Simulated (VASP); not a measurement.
## Cr: relaxation of cell and atoms with LDA

The system is Cr.

```
Cr
1.0
    -1.39423    1.39423    1.39423
     1.39423   -1.39423    1.39423
     1.39423    1.39423   -1.39423
Cr
1
Direct
  0.00000 0.00000 0.00000
```

```json
{
 "Program": "VASP 6.6.1",
 "Task": "relaxation of cell and atoms",
 "Functional": "LDA",
 "Potentials or basis": "VASP PAW LDA potentials, release 64 (Cr_pv)",
 "Cutoff": "600 eV",
 "k mesh": "22 × 22 × 22",
 "Occupations": "gaussian, width 0.05 eV",
 "Spin": "no spin polarisation",
 "Dipole correction": "no",
 "Further INCAR settings": "ALGO = Normal; EDIFF = 1e-06; IBRION = 2; EDIFFG = -0.01; NSW = 50; ISIF = 3"
}
```

* Pressure after relaxing: 0.0 GPa
* Band gap on the k mesh: zero (band 6 reaches 14.43 eV, above the bottom of band 7 at 10.72 eV)

Final structure:
```cif
data_structure
_symmetry_space_group_name_H-M 'P 1'
_symmetry_Int_Tables_number 1
_cell_length_a 2.4149
_cell_length_b 2.4149
_cell_length_c 2.4149
_cell_angle_alpha 109.471
_cell_angle_beta 109.471
_cell_angle_gamma 109.471
_cell_volume 10.84
loop_
_atom_site_label
_atom_site_type_symbol
_atom_site_fract_x
_atom_site_fract_y
_atom_site_fract_z
_atom_site_occupancy
Cr1 Cr 0.00000 0.00000 0.00000 1
```

Levels at points of the mesh, in eV from the Fermi level:
```
           k point  band 3  band 4  band 5  band 6  band 7  band 8  band 9  band 10
(0.00, 0.00, 0.00)  -42.25   -8.01   -1.02   -1.02   -1.02    1.16    1.16     5.38
(0.50, 0.00, 0.00)  -42.26   -4.77   -2.71    1.20    1.38    1.54    3.12     5.37
(0.50, 0.50, 0.50)  -43.04   -4.77   -4.77    2.69    2.69    2.69    5.37    11.20
```

Run time: 32 s on 1 thread of AMD EPYC 7R43 64-Core Processor (Zen 3), on a shared host, peak memory 0.12 GiB.

Caveat: the relaxation stopped at its first step, so nothing moved; the run has no spin polarisation. Spin polarisation is off, so any magnetic state and its effect on volume and gap are missing.
